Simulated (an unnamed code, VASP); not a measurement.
**BP: VASP beside the unnamed code**

File INCAR:

```
SYSTEM = BP
PREC     = Accurate       ! precision mode
ENCUT    = 420            ! plane-wave cutoff, eV
EDIFF    = 1E-6           ! SCF threshold, eV
ISMEAR   = 0              ! smearing method
SIGMA    = 0.04           ! smearing width, eV
LREAL    = .False.        ! projectors in reciprocal space
LASPH    = .True.         ! aspherical terms in the spheres
NELM     = 120            ! most SCF steps
ALGO     = Normal         ! electronic algorithm
ISIF     = 2              ! what is computed and relaxed
LWAVE    = .False.        ! write WAVECAR
LCHARG   = .False.        ! write CHGCAR
LDIPOL   = .True.       
IDIPOL   = 3            
DIPOL    = 0.5 0.5 0.649
GGA      = CA             ! functional
NBANDS   = 11             ! bands
GGA_COMPAT= .False.      
NELMDL   = -8
```

KPOINTS

```
Automatic mesh
0
Gamma
  12 12 1
  0 0 0
```

The input POSCAR:

```
BP
1.0
    3.1494500013      0.0000000000      0.0000000000
   -1.5747250007      2.7275037091      0.0000000000
    0.0000000000      0.0000000000     21.1200000000
B P
1 1
Direct
    0.3333333333      0.6666666667      0.6493537562
    0.0000000000      0.0000000000      0.6481801152
```

Input for the unnamed code:

```yaml
crystal:
  lattice:
    - [3.1494500013, 0.0, 0.0]
    - [-1.5747250007, 2.7275037091, 0.0]
    - [0.0, 0.0, 21.12]
  atoms:
    - { symbol: B, position: [0.3333333333, 0.6666666667, 0.6493537562] }
    - { symbol: P, position: [0.0, 0.0, 0.6481801152] }
basis:
  ecutwfc: 420
kpoints:
  mp_grid: { grid: [12, 12, 1] }
hamiltonian:
  xc: lda
  pseudopotentials: { kind: paw, paw: { folder: soft_1 } }
scf:
  occupations: { method: gaussian, width: 0.04 }
  n_extra_bands: 6
  max_iter: 160
output:
  forces: true
  eigenvalues: true
  write_density: true
  write_potential: true
  elf: true
  volumetric_format: npy
efield:
  axis: 3
  dipole_correction: true
```

Alike in both runs: task single point; functional LDA; k mesh 12 × 12 × 1; occupations gaussian, width 0.04 eV; no spin polarisation.

|  | VASP | unnamed code |
| --- | --- | --- |
| version | VASP 6.6.1 | unnamed code |
| potentials or method | VASP PAW LDA potentials, release 64 (B, P) | scalar-relativistic, plane waves, PAW |
| plane-wave cutoff (eV) | 420 | 420 |
| valence electrons in the cell | 8 | 8 |

```csv
,VASP,unnamed code,unnamed code less VASP
gap on the k mesh at the Fermi level (eV),0.79,0.77,-0.012
least direct gap on the mesh (eV),0.79,0.77,-0.012
rms of the force components (eV/Å),0.040,0.040,-0.0002
```

The unnamed code warns that its potentials were made for another functional, while VASP's fit it. LDA's correlation is that of Perdew and Zunger in VASP and of Perdew and Wang (1992) in the unnamed code. Atom by atom the forces differ by 0.000 eV/Å (rms over components). The unnamed code's warnings: xc potential rough in thin density.

Run times:

- unnamed code: 0.86 s of wall time on 2 threads of an AMD EPYC 9R45 (Zen 5), started by `dft run input.yaml --threads 2 --pin off --max-ram 5120MiB --backend cpu --events-out ev --progress --plain --runs-dir out`.

Each time is that of a single run on a host shared with other jobs, which can slow it. A time includes anything else that the run computed. The unnamed code was a development build.
